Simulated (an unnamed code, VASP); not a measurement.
ScAl7N8 in VASP and in the unnamed code

```
CELL_PARAMETERS angstrom
3.16041 -0.00423 5.01831
3.16041 0.00423 -5.01831
-3.16041 5.48149 -0.00462
ATOMIC_POSITIONS crystal
Sc 0.16385 0.17206 0.33591
Al 0.16960 0.17060 0.83421
Al 0.66508 0.66526 0.33034
Al 0.66360 0.66460 0.83421
Al 0.08468 0.58311 0.16306
Al 0.57995 0.07838 0.16306
Al 0.08194 0.58942 0.67136
Al 0.58754 0.08062 0.66816
N 0.36978 0.96567 0.33545
N 0.86082 0.47162 0.33244
N 0.35827 0.97882 0.83251
N 0.85369 0.47423 0.83251
N 0.28071 0.40352 0.15545
N 0.27825 0.41012 0.68837
N 0.75194 0.87474 0.15545
N 0.77830 0.88922 0.66752
```

Change from the starting cell: polar distortion scaled by 1.00.

Alike in both runs: task single point; functional r2SCAN; k mesh 6 × 6 × 6; no spin polarisation.

|  | VASP | unnamed code |
| --- | --- | --- |
| version | VASP 6.6.1 | unnamed code |
| potentials or method | VASP PAW PBE potentials, release 64 (Sc_sv, Al, N) | scalar-relativistic, plane waves, PAW |
| plane-wave cutoff (eV) | 520 | 600 |
| occupations | gaussian, width 0.01 eV | fixed |
| valence electrons in the cell | 72 | 72 |

The unnamed code gave:

| Property | Result |
| --- | --- |
| gap on the k mesh at the Fermi level (eV) | 4.64 |
| least direct gap on the mesh (eV) | 4.64 |
| pressure (GPa) | 0.0 |
| rms of the force components (eV/Å) | 0.001 |

Task: What did VASP give for the same quantities?

Result: gap on the k mesh at the Fermi level (eV): 4.68; least direct gap on the mesh (eV): 4.69; pressure (GPa): -0.1; rms of the force components (eV/Å): 0.026.

VASP's potentials were made for PBE, not for r2SCAN. Atom by atom the forces differ by 0.026 eV/Å (rms over components).

How long it took:

|  | VASP | unnamed code |
| --- | --- | --- |
| wall time | not given | 131 s |
| run on | 1 core | 8 threads |
| processor | Intel Xeon 8259CL | AMD EPYC (Zen 3) |
| launch command | `mpirun -np 1 vasp_std > vasp.out` | `dft run input.yaml --threads 8 --pin off --max-ram 24576MiB --backend cpu --events-out ev --progress --plain --runs-dir out` |

Each run was timed once on a host shared with other jobs, which can slow it. A run may also have computed things that aren't shown. The unnamed code was a development build. These times show the scale of the cost.
